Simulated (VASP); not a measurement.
Set up this calculation in VASP 6.6.1, as the native input.

```yaml
Task: single point
Functional: PBE
Dispersion: D3(BJ)
Potentials_or_basis: VASP PAW PBE potentials, release 64 (N, B)
Cutoff: 520 eV
k_mesh: 6 × 8 × 1
Occupations: gaussian, width 0.05 eV
Spin: no spin polarisation
Dipole_correction: yes
Further_INCAR_settings: ALGO = Normal; EDIFF = 1e-06; NBANDS = 42
```

The structure of B3N4 lies in POSCAR:

```
B3N4
1.0
    5.0107822389      0.0000000000      0.0000000000
   -1.2526955597      3.3759068817      0.0000000000
    0.0000000000      0.0000000000     23.4409409452
N B
8 6
Direct
    0.0225224603      0.0900898411      0.1706416141
    0.5225224603      0.0900898411      0.1706416141
    0.3069455752      0.2277823008      0.2610541488
    0.8069455752      0.2277823008      0.2610541488
    0.0866484587      0.3466275527      0.3533460338
    0.5866484587      0.3466275527      0.3533460338
    0.3437108248      0.8748772852      0.5264695207
    0.3437108248      0.8748772852      0.5733959646
    0.2842051402      0.1368205610      0.2007528062
    0.7842051402      0.1368205610      0.2007528062
    0.0673540684      0.2694189847      0.2895469474
    0.5673540684      0.2694189847      0.2895469474
    0.3437108248      0.3748772852      0.3814241487
    0.8437108248      0.3748772852      0.3814241487
```

These files were run (other wordings do the same):

INCAR

```
SYSTEM = B3N4
PREC = Accurate
ENCUT = 520
EDIFF = 1E-6
ISMEAR = 0
SIGMA = 0.05
LREAL = .FALSE.
LASPH = .TRUE.
NELM = 80
ALGO = Normal
ISIF = 2
LWAVE = .FALSE.
LCHARG = .TRUE.
LDIPOL = .TRUE.
IDIPOL = 3
DIPOL = 0.5 0.5 0.315
GGA = PE
IVDW = 12
LELF = .TRUE.
LVHAR = .TRUE.
LVACPOTAV = .TRUE.
NBANDS = 42
```

KPOINTS

```
Automatic mesh
0
G
  6 8 1
  0 0 0
```

Potentials or basis: VASP PAW PBE potentials, release 64 (N, B).

The run is started by

```sh
$ cat potpaw_PBE.64/N/POTCAR potpaw_PBE.64/B/POTCAR > POTCAR
$ mpirun -np 1 vasp_std > vasp.out
```

Results of the run:

```
Largest force              : 4.027 eV/Å
Band gap on the k mesh     : zero (bands 29 and 30 overlap by 0.42 eV)
Dispersion energy per atom : -0.102 eV
```

Caveat: the standard files for N, O and F lose accuracy on very short bonds.

Wall time 13 min on 1 thread of Intel(R) Xeon(R) 6975P-C (Granite Rapids), with other jobs on the host, peak memory 0.69 GiB.
